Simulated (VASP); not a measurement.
Set up this calculation in VASP 6.6.1, as the native input.

```yaml
Task: single point
Functional: PBEsol
Potentials_or_basis: VASP PAW PBE potentials, release 64 (Pb_d)
Cutoff: 500 eV
k_mesh: 8 × 8 × 8
Occupations: fermi-dirac, width 0.05 eV
Spin: no spin polarisation
Dipole_correction: no
Further_INCAR_settings: ALGO = Normal; EDIFF = 1e-06; NBANDS = 13
```

The structure of Pb lies in POSCAR:

```
Pb
1.0
    0.0247502000      2.4750200000      2.4750200000
    2.4750200000      0.0247502000      2.4750200000
    2.4997702000      2.4997702000      0.0000000000
Pb
1
Direct
    0.0000000000      0.0000000000      0.0000000000
```

These files were run (other wordings do the same):

INCAR

```
  PREC = Accurate
  ENCUT = 500
  EDIFF = 1E-6
  ISMEAR = -1
  SIGMA = 0.05
  LREAL = False
  LASPH = True
  NELM = 120
  ALGO = Normal
  ISIF = 2
  LWAVE = False
  LCHARG = False
  GGA = PS
  NBANDS = 13
  GGA_COMPAT = False
```

KPOINTS

```
regular mesh
0
Gamma
  8 8 8
```

Potentials or basis: VASP PAW PBE potentials, release 64 (Pb_d).

Run with:

```console
$ cat potpaw_PBE.64/Pb_d/POTCAR > POTCAR
$ mpirun -np 1 vasp_std > vasp.out
```

Results of the run:

* Pressure: -0.4 GPa
* Band gap on the k mesh: zero (bands 7 and 8 overlap by 8.57 eV)

Caveat: the PAW data sets were made with another functional, which shifts forces and pressure a little; spin-orbit coupling is left out, which moves the levels of the heavy elements.

Wall time 51 s on 1 thread of Intel Xeon 8259CL, on a shared host, peak memory 0.17 GiB.
